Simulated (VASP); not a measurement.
Input of a VASP 6.6.1 run:

Contents of POSCAR:

```
LiOs
1.0
    2.8704658865      0.0000000000      0.0000000000
    0.0000000000      2.8704658865      0.0000000000
    0.0000000000      0.0000000000      2.8704658865
Li Os
1 1
Direct
    0.0000000000      0.0000000000      0.0000000000
    0.5000000000      0.5000000000      0.5000000000
```

File INCAR.step1:

```
SYSTEM = LiOs
ALGO     = Normal         ! electronic algorithm
EDIFF    = 1E-4           ! SCF threshold, eV
ENCUT    = 600            ! plane-wave cutoff, eV
GGA      = PE             ! functional
ISMEAR   = 0              ! smearing method
LASPH    = .True.         ! aspherical terms in the spheres
LCHARG   = .False.        ! write CHGCAR
LREAL    = .False.        ! projectors in reciprocal space
LWAVE    = .True.         ! write WAVECAR
NELM     = 100            ! most SCF steps
PREC     = Accurate       ! precision mode
SIGMA    = 0.1            ! smearing width, eV
```

The input INCAR.step2:

```
SYSTEM = LiOs
ALGO     = Normal         ! electronic algorithm
EDIFF    = 1E-6           ! SCF threshold, eV
EDIFFG   = -0.01          ! ionic threshold
ENCUT    = 600            ! plane-wave cutoff, eV
IBRION   = 2              ! ionic algorithm
ISIF     = 3              ! what is computed and relaxed
ISMEAR   = 0              ! smearing method
ISTART   = 1            
LASPH    = .True.         ! aspherical terms in the spheres
LCHARG   = .False.        ! write CHGCAR
LMIXTAU  = .True.       
LREAL    = .False.        ! projectors in reciprocal space
LWAVE    = .False.        ! write WAVECAR
METAGGA  = R2SCAN         ! meta-GGA
NELM     = 100            ! most SCF steps
NSW      = 100            ! ionic steps
PREC     = Accurate       ! precision mode
SIGMA    = 0.1            ! smearing width, eV
```

File KPOINTS:

```
k-points
0
Gamma
  20 20 20
  0 0 0
```

Potentials or basis: VASP PAW PBE potentials, release 64 (Li_sv, Os).

Launch:

```bash
$ cat potpaw_PBE.64/Li_sv/POTCAR potpaw_PBE.64/Os/POTCAR > POTCAR
$ cp INCAR.step1 INCAR
$ mpirun -np 1 vasp_std > vasp.out
$ cp INCAR.step2 INCAR
$ mpirun -np 1 vasp_std > vasp.out
```

Question: What does it give for the band gap on the k mesh?

Answer: Zero (an odd number of electrons rules out a gap without spin polarisation).

Final structure:
```
Li Os
1.0
     2.87047    0.00000    0.00000
     0.00000    2.87047    0.00000
     0.00000    0.00000    2.87047
Li Os
1 1
Direct
  0.00000 0.00000 0.00000
  0.50000 0.50000 0.50000
```

Caveat: the relaxation stopped at its first step, so nothing moved; spin-orbit coupling is left out, which moves the levels of the heavy elements.

The r2SCAN cell relaxation behind this (2 atoms in its input) took 66 s of wall time on one MPI rank of Intel Xeon 6975P-C (Granite Rapids). The host was shared with other jobs, which can slow a run.
